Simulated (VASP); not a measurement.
# NaF (Fm-3m) in VASP: notebook

NaF is run at these levels: PBEsol; tasks: elastic constants.

Program: VASP 6.6.1. These are calculated values, not measurements. Logs are shortened: lines on timing, memory, paths and dates and some standing lists are left out, and cuts for length are marked.

### Step 1. The cell of the first run

Symmetry: Fm-3m, No. 225, cubic system. Conventional cell: a = 4.461 Å, b = 4.461 Å, c = 4.461 Å, α = 90.00°, β = 90.00°, γ = 90.00°. Within 2.9 Å of Na (site symmetry m-3m) lie 6 F at 2.23 Å. F (site symmetry m-3m) has 6 Na at 2.23 Å within 2.9 Å.

### Step 2. Elastic constants, PBEsol

The input, INCAR:

```
PREC = Accurate
ENCUT = 600
EDIFF = 1E-8
ISMEAR = 0
SIGMA = 0.01
LREAL = F
LASPH = T
NELM = 80
ALGO = Normal
ISIF = 3
LWAVE = F
LCHARG = F
GGA = PS
NBANDS = 14
IBRION = 6
NFREE = 2
POTIM = 0.015
NSW = 1
```

The input, KPOINTS:

```
Automatic mesh
0
Gamma
  8 8 8
```

The input, POSCAR:

```
NaF
1.0
    0.0000000000      2.2303420062      2.2303420062
    2.2303420062      0.0000000000      2.2303420062
    2.2303420062      2.2303420062      0.0000000000
Na F
1 1
Direct
    0.0000000000      0.0000000000      0.0000000000
    0.5000000000      0.5000000000      0.5000000000
```

Potentials or basis: VASP PAW PBE potentials, release 64 (Na_pv, F).

Run with:

```bash
$ cat potpaw_PBE.64/Na_pv/POTCAR potpaw_PBE.64/F/POTCAR > POTCAR
$ mpirun -np 1 vasp_std > vasp.out
```

OUTCAR:

```text
PREC = Accurate
   ENCUT = 600
   EDIFF = 1E-8
   ISMEAR = 0
   LREAL = F
   LASPH = T
   NELM = 80
   ISIF = 3
   GGA = PS
   IBRION = 6
   NFREE = 2
   POTIM = 0.015
   NSW = 1

 ion  position               nearest neighbor table
   1  0.000  0.000  0.000-   2 2.23   2 2.23   2 2.23   2 2.23   2 2.23   2 2.23
   2  0.500  0.500  0.500-   1 2.23   1 2.23   1 2.23   1 2.23   1 2.23   1 2.23

  LATTYP: Found a face centered cubic cell.
 ALAT       =     4.4606840124

  Lattice vectors:

 A1 = (   0.0000000000,   2.2303420062,   2.2303420062)
 A2 = (   2.2303420062,   0.0000000000,   2.2303420062)
 A3 = (   2.2303420062,   2.2303420062,   0.0000000000)

Analysis of symmetry for initial positions (statically):
=====================================================================
 Subroutine PRICEL returns:
 Original cell was already a primitive cell.

 Routine SETGRP: Setting up the symmetry group for a
 face centered cubic supercell.

 Subroutine GETGRP returns: Found 48 space group operations
 (whereof 48 operations were pure point group operations)
 out of a pool of 48 trial point group operations.

The static configuration has the point symmetry O_h .

Analysis of symmetry for dynamics (positions and initial velocities):
=====================================================================
 Subroutine PRICEL returns:
 Original cell was already a primitive cell.

 Routine SETGRP: Setting up the symmetry group for a
 face centered cubic supercell.

 Subroutine GETGRP returns: Found 48 space group operations
 (whereof 48 operations were pure point group operations)
 out of a pool of 48 trial point group operations.

The dynamic configuration has the point symmetry O_h .

 Subroutine INISYM returns: Found 48 space group operations
 (whereof 48 operations are pure point group operations),
 and found     1 'primitive' translations

----------------------------------------------------------------------------------------

                                     Primitive cell

  volume of cell :      22.1893

  direct lattice vectors                    reciprocal lattice vectors
     0.000000000  2.230342006  2.230342006    -0.224180865  0.224180865  0.224180865
     2.230342006  0.000000000  2.230342006     0.224180865 -0.224180865  0.224180865
     2.230342006  2.230342006  0.000000000     0.224180865  0.224180865 -0.224180865

  length of vectors
     3.154179914  3.154179914  3.154179914     0.388292648  0.388292648  0.388292648

  position of ions in fractional coordinates (direct lattice)
     0.000000000  0.000000000  0.000000000
     0.500000000  0.500000000  0.500000000

  ion indices of the primitive-cell ions
   primitive index   ion index
                 1           1
                 2           2

----------------------------------------------------------------------------------------

 KPOINTS: Automatic mesh

Automatic generation of k-mesh.
 Grid dimensions read from file:
 generate k-points for:    8    8    8

 Generating k-lattice:

  Cartesian coordinates                     Fractional coordinates (reciprocal lattice)
    -0.028022608  0.028022608  0.028022608     0.125000000  0.000000000  0.000000000
     0.028022608 -0.028022608  0.028022608     0.000000000  0.125000000  0.000000000
     0.028022608  0.028022608 -0.028022608     0.000000000  0.000000000  0.125000000

  Length of vectors
     0.048536581  0.048536581  0.048536581

  Shift w.r.t. Gamma in fractional coordinates (k-lattice)
     0.000000000  0.000000000  0.000000000

 Subroutine IBZKPT returns following result:
 ===========================================

 Found     29 irreducible k-points:

 Following reciprocal coordinates:
            Coordinates               Weight
  0.000000  0.000000  0.000000      1.000000
  0.125000  0.000000  0.000000      8.000000
  0.250000  0.000000  0.000000      8.000000
  0.375000  0.000000  0.000000      8.000000
  0.500000  0.000000  0.000000      4.000000
  0.125000  0.125000  0.000000      6.000000
[... 16 lines left out ...]
  0.500000  0.250000  0.125000     48.000000
 -0.375000  0.250000  0.125000     24.000000
 [... further k-points ...]
   k-points           NKPTS =     29   k-points in BZ     NKDIM =     29   number of bands    NBANDS=     14
[... 36 lines left out ...]
     AMIX     =   0.40;   BMIX     =  1.00
     AMIX_MAG =   1.60;   BMIX_MAG =  1.00
  volume/ion in A,a.u.               =      11.09        74.87
  Fermi-wavevector in a.u.,A,eV,Ry     =   1.404115  2.653393 26.824420  1.971539
  Thomas-Fermi vector in A             =   2.526709
   LORBIT       =      0    0 simple, 1 ext, 2 COOP (PROOUT), +10 PAW based schemes
   GGA     = PS    functional components
   LHFCALC =     F    Hartree Fock is set to
   AEXX    =    0.0000 exact exchange contribution
   IVDW    =     0    specifies the selected vdW correction
   LEPSILON=     F    determine dielectric tensor
   LRPA    =     F    only Hartree local field effects (RPA)
 finite differences with symmetry
 non-spin polarized calculation
 Gauss-broadening in eV      SIGMA  =   0.01
  energy-cutoff  :      600.00
  volume of cell :       22.19
 maximum number of plane-waves:       754
 NGX is ok and might be reduce to    28
   NGX = 13   NGY = 13   NGZ = 13

--------------------------------------- Ionic step        1  -------------------------------------------

 number of electron      14.0000002 magnetization

 Free energy of the ion-electron system (eV)
  ---------------------------------------------------
  ext. energy  EPLUGINS =         0.00000000
  ---------------------------------------------------
  free energy    TOTEN  =        -8.71406326 eV

  energy without entropy =       -8.71406326  energy(sigma->0) =       -8.71406326

------------------------ aborting loop because EDIFF is reached ----------------------------------------

  FORCE on cell =-STRESS in cart. coord.  units (eV):
  Direction    XX          YY          ZZ          XY          YZ          ZX
  --------------------------------------------------------------------------------------
  -------------------------------------------------------------------------------------
  Total        0.9713228      0.9713228      0.9713228      0.0000000      0.0000000     -0.0000000
  in kB       70.1341857     70.1341857     70.1341857      0.0000000      0.0000000     -0.0000000
  external PRESSURE =      70.1341857 kB  Pullay stress =       0.0000000 kB
[... 89 lines left out ...]
  FREE ENERGIE OF THE ION-ELECTRON SYSTEM (eV)
  ---------------------------------------------------
  free  energy   TOTEN  =        -8.6965588658 eV

  energy  without entropy=       -8.6965588658  energy(sigma->0) =       -8.69655887

[... ionic steps 4 to 14 ...]

--------------------------------------- Ionic step       15  -------------------------------------------

 number of electron      14.0000000 magnetization

------------------------ aborting loop because EDIFF is reached ----------------------------------------
[... 67 lines left out ...]
--------------------------------------- Ionic step       17  -------------------------------------------

 number of electron      14.0000003 magnetization

 Free energy of the ion-electron system (eV)
  ---------------------------------------------------
  ext. energy  EPLUGINS =         0.00000000
  ---------------------------------------------------
  free energy    TOTEN  =        -8.71364067 eV

  energy without entropy =       -8.71364067  energy(sigma->0) =       -8.71364067

 E-fermi :  -1.5589     XC(G=0):  -9.9196

 val. band max:       -1.6424110773   @ k =   0.0000   0.0000   0.0000
 cond. band min:       5.1588812276   @ k =   0.0000   0.0000   0.0000
 fundamental gap:      6.8012923048
 Fermi energy:        -1.5588747419

 k-point     1 :       0.0000    0.0000    0.0000
  band No.  band energies     occupation
      1     -20.9170      2.00000
      2     -20.0883      2.00000
      3     -20.0883      2.00000
      4     -20.0880      2.00000
      5      -1.6425      2.00000
      6      -1.6425      2.00000
      7      -1.6424      2.00000
      8       5.1589      0.00000
      9      18.0012      0.00000
     10      18.0017      0.00000
     11      18.0017      0.00000
     12      20.9306      0.00000
     13      23.4527      0.00000
     14      23.4530      0.00000
[... 377 lines left out ...]
      1     -21.2753      2.00000
      2     -20.1710      2.00000
      3     -20.1349      2.00000
      4     -19.5041      2.00000
      5      -3.1935      2.00000
      6      -2.3330      2.00000
      7      -2.0569      2.00000
      8      10.7279      0.00000
      9      11.8420      0.00000
     10      16.6002      0.00000
     11      18.5694      0.00000
     12      21.7069      0.00000
     13      22.8810      0.00000
     14      28.1202      0.00000

 [... further k-points ...]
[... 5 lines left out ...]
  --------------------------------------------------------------------------------------
  -------------------------------------------------------------------------------------
  Total        0.9772521      0.9711326      0.9711326     -0.0000000     -0.0000000      0.0000000
  in kB       70.5623160     70.1204532     70.1204532     -0.0000000     -0.0000000      0.0000000
  external PRESSURE =      70.2677408 kB  Pullay stress =       0.0000000 kB
[... 17 lines left out ...]
  FREE ENERGIE OF THE ION-ELECTRON SYSTEM (eV)
  ---------------------------------------------------
  free  energy   TOTEN  =        -8.7136406749 eV

  energy  without entropy=       -8.7136406749  energy(sigma->0) =       -8.71364067

 INTERNAL STRAIN TENSORS FROM STRAINED CELLS
 ============================================

 INTERNAL STRAIN TENSOR FOR ION    1 for displacements in x,y,z  (eV/Angst):
          X           Y           Z          XY          YZ          ZX
  --------------------------------------------------------------------------------
  x    -0.00000    -0.00000     0.00000     0.00000     0.00000     0.00000
  y    -0.00000     0.00000    -0.00000     0.00000    -0.00000    -0.00000
  z     0.00000    -0.00000    -0.00000     0.00000     0.00000     0.00000

 INTERNAL STRAIN TENSORS FROM DISPLACED ATOMS
 ============================================

 INTERNAL STRAIN TENSOR FOR ION    1 for displacements in x,y,z  (eV/Angst):
          X           Y           Z          XY          YZ          ZX
  --------------------------------------------------------------------------------
  x     0.00000     0.00000     0.00000     0.00000     0.00000     0.00000
  y     0.00000     0.00000     0.00000     0.00000     0.00000     0.00000
  z     0.00000     0.00000     0.00000     0.00000     0.00000     0.00000

 INTERNAL STRAIN TENSOR FOR ION    2 for displacements in x,y,z  (eV/Angst):
          X           Y           Z          XY          YZ          ZX
  --------------------------------------------------------------------------------
  x     0.00000     0.00000     0.00000     0.00000     0.00000     0.00000
  y     0.00000     0.00000     0.00000     0.00000     0.00000     0.00000
  z     0.00000     0.00000     0.00000     0.00000     0.00000     0.00000

 Eigenvectors and eigenvalues of the dynamical matrix
 ----------------------------------------------------

   1 f  =    9.408569 THz    59.115785 2PiTHz  313.836092 cm-1    38.910699 meV
             X         Y         Z           dx          dy          dz
      0.000000  0.000000  0.000000    -0.673410   -0.003697   -0.001947
      2.230342  2.230342  2.230342     0.739243    0.004058    0.002137
[... 21 lines left out ...]
   6 f/i=    0.009786 THz     0.061486 2PiTHz    0.326420 cm-1     0.040471 meV
             X         Y         Z           dx          dy          dz
      0.000000  0.000000  0.000000     0.273641   -0.682489   -0.076361
      2.230342  2.230342  2.230342     0.249272   -0.621710   -0.069561

--------------------------------------------------------------------------------------------------------

 ELASTIC MODULI CONTR FROM IONIC RELAXATION (kBar)
 Direction    XX          YY          ZZ          XY          YZ          ZX
 --------------------------------------------------------------------------------
 XX           0.0000      0.0000      0.0000      0.0000      0.0000      0.0000
 YY           0.0000      0.0000      0.0000      0.0000      0.0000      0.0000
 ZZ           0.0000      0.0000      0.0000      0.0000      0.0000      0.0000
 XY           0.0000      0.0000      0.0000      0.0000      0.0000      0.0000
 YZ           0.0000      0.0000      0.0000      0.0000      0.0000      0.0000
 ZX           0.0000      0.0000      0.0000      0.0000      0.0000      0.0000
 --------------------------------------------------------------------------------

 TOTAL ELASTIC MODULI (kBar)
 Direction    XX          YY          ZZ          XY          YZ          ZX
 --------------------------------------------------------------------------------
 XX        1704.2586    239.2854    239.2854     -0.0000     -0.0000     -0.0000
 YY         239.2854   1704.2586    239.2854     -0.0000     -0.0000     -0.0000
 ZZ         239.2854    239.2854   1704.2586      0.0000      0.0000     -0.0000
 XY          -0.0000     -0.0000      0.0000    262.1373     -0.0000     -0.0000
 YZ          -0.0000     -0.0000      0.0000     -0.0000    262.1373      0.0000
 ZX          -0.0000     -0.0000     -0.0000     -0.0000      0.0000    262.1373
 --------------------------------------------------------------------------------
```

Run time: 7 min. Hardware: 1 thread of AMD EPYC 7R13 (Zen 3), shared host; peak memory 0.19 GiB.

What came out:

```yaml
Elastic_constants_C11_C12_C44: 177, 31, 26 GPa
Voigt_bulk_modulus: 80 GPa
Highest_phonon_frequency_at_Γ_LO-TO_splitting_left_out: 314 cm⁻¹
```

Phonon frequencies in cm⁻¹ (negative: imaginary):
| q point | frequencies |
| --- | --- |
| (0.000, 0.000, 0.000) | 0 0 0 314 314 314 |

Elastic tensor in Voigt notation (GPa, in the Cartesian axes of the cell as first typed):
```
177  31  31   0   0   0
 31 177  31   0   0   0
 31  31 177   0   0   0
  0   0   0  26   0   0
  0   0   0   0  26   0
  0   0   0   0   0  26
```

Clamped-ion elastic tensor (GPa):
```
177  31  31   0   0   0
 31 177  31   0   0   0
 31  31 177   0   0   0
  0   0   0  26   0   0
  0   0   0   0  26   0
  0   0   0   0   0  26
```

On the elastic constants: the cell is under a pressure of 7.0 GPa, the mean of the first three numbers on the first "in kB" line of OUTCAR. By convention, VASP's IBRION = 6 tables give the curvature of the energy in logarithmic strain, while the moduli and stability follow from the slopes of stress against strain. In a stressed cell the two differ by the pressure in the nine constants of the upper-left block (C11, C12, …, C33). So 7.0 GPa was added to those nine, and the others, such as C44, are unchanged. That makes C11 177 GPa in place of 170, and the Voigt bulk modulus 80 GPa in place of 73. The table in the OUTCAR excerpt is as VASP printed it.

Caveat: the cell is under stress, which shifts elastic constants; the PAW data sets were made with another functional, which shifts forces and pressure a little.

### Step 3. Elastic constants, PBEsol

This run uses another cell than the first one, of 11.56 Å³/atom.

The input, INCAR:

```
PREC = Accurate ; ENCUT = 600
EDIFF = 1E-8 ; ISMEAR = 0
SIGMA = 0.01 ; LREAL = F
LASPH = T ; NELM = 80
ALGO = Normal ; ISIF = 3
LWAVE = F ; LCHARG = F
GGA = PS ; NBANDS = 14
IBRION = 6 ; NFREE = 2
POTIM = 0.015 ; NSW = 1
```

KPOINTS is that of step 2.

The input, POSCAR:

```
NaF
1.0
    0.0000000000      2.2613441666      2.2613441666
    2.2613441666      0.0000000000      2.2613441666
    2.2613441666      2.2613441666      0.0000000000
Na F
1 1
Direct
    0.0000000000      0.0000000000      0.0000000000
    0.5000000000      0.5000000000      0.5000000000
```

Potentials or basis: VASP PAW PBE potentials, release 64 (Na_pv, F).

Run with:

```bash
$ cat potpaw_PBE.64/Na_pv/POTCAR potpaw_PBE.64/F/POTCAR > POTCAR
$ mpirun -np 1 vasp_std > vasp.out
```

Wall time 6.7 min (1 thread of AMD EPYC 7R13 (Zen 3), shared host); peak memory 0.19 GiB.

The run converged. Its results:

| Property | Result |
| --- | --- |
| Elastic constants C11, C12, C44 | 146, 27, 27 GPa |
| Voigt bulk modulus | 67 GPa |
| Highest phonon frequency at Γ, LO-TO splitting left out | 287 cm⁻¹ |

Phonon frequencies in cm⁻¹ (negative: imaginary):
```csv
q point,frequencies
"(0.000, 0.000, 0.000)",0 0 0 287 287 287
```

Elastic tensor in Voigt notation (GPa, in the Cartesian axes of the cell as first typed):
```
146  27  27   0   0   0
 27 146  27   0   0   0
 27  27 146   0   0   0
  0   0   0  27   0   0
  0   0   0   0  27   0
  0   0   0   0   0  27
```

Clamped-ion elastic tensor (GPa):
```
146  27  27   0   0   0
 27 146  27   0   0   0
 27  27 146   0   0   0
  0   0   0  27   0   0
  0   0   0   0  27   0
  0   0   0   0   0  27
```

On the elastic constants: here the cell is under a pressure of 3.9 GPa, so 3.9 GPa was added to the nine constants of the upper-left block (C11, C12, …, C33). That makes C11 146 GPa in place of 142, and the Voigt bulk modulus 67 GPa in place of 63.

Caveat: the cell is under stress, which shifts elastic constants; the PAW data sets were made with another functional, which shifts forces and pressure a little.

### Step 4. Elastic constants, PBEsol

This run uses another cell than the first one, of 11.94 Å³/atom.

The input, INCAR:

```
SYSTEM = NaF
  PREC = Accurate
  ENCUT = 600
  EDIFF = 1E-8
  ISMEAR = 0
  SIGMA = 0.01
  LREAL = .False.
  LASPH = .True.
  NELM = 100
  ALGO = Normal
  ISIF = 3
  LWAVE = .False.
  LCHARG = .False.
  GGA = PS
  IBRION = 6
  NFREE = 2
  POTIM = 0.015
  NSW = 1
```

The input, KPOINTS:

```
Automatic mesh
0
Gamma
  8 8 8
  0 0 0
```

The input, POSCAR:

```
NaF
1.0
    0.0000000000      2.2857012227      2.2857012227
    2.2857012227      0.0000000000      2.2857012227
    2.2857012227      2.2857012227      0.0000000000
Na F
1 1
Direct
    0.0000000000      0.0000000000      0.0000000000
    0.5000000000      0.5000000000      0.5000000000
```

Run with:

```bash
$ cat potpaw_PBE.64/Na_pv/POTCAR potpaw_PBE.64/F/POTCAR > POTCAR
$ mpirun -np 1 vasp_std > vasp.out
```

Wall time 5.1 min (1 thread of AMD EPYC 7R13 (Zen 3), shared host); peak memory 0.19 GiB.

The run converged. Its results:

| Quantity | Value |
| --- | --- |
| Elastic constants C11, C12, C44 | 125, 24, 27 GPa |
| Voigt bulk modulus | 58 GPa |
| Highest phonon frequency at Γ, LO-TO splitting left out | 267 cm⁻¹ |

Phonon frequencies in cm⁻¹ (negative: imaginary):
```csv
q point,frequencies
"(0.000, 0.000, 0.000)",0 0 0 267 267 267
```

Elastic tensor in Voigt notation (GPa, in the Cartesian axes of the cell as first typed):
```
125  24  24   0   0   0
 24 125  24   0   0   0
 24  24 125   0   0   0
  0   0   0  27   0   0
  0   0   0   0  27   0
  0   0   0   0   0  27
```

Clamped-ion elastic tensor (GPa):
```
125  24  24   0   0   0
 24 125  24   0   0   0
 24  24 125   0   0   0
  0   0   0  27   0   0
  0   0   0   0  27   0
  0   0   0   0   0  27
```

On the elastic constants: here the cell is under a pressure of 1.9 GPa, so 1.9 GPa was added to the nine constants of the upper-left block (C11, C12, …, C33). That makes C11 125 GPa in place of 123, and the Voigt bulk modulus 58 GPa in place of 56.

Caveat: the cell is under stress, which shifts elastic constants; the PAW data sets were made with another functional, which shifts forces and pressure a little.
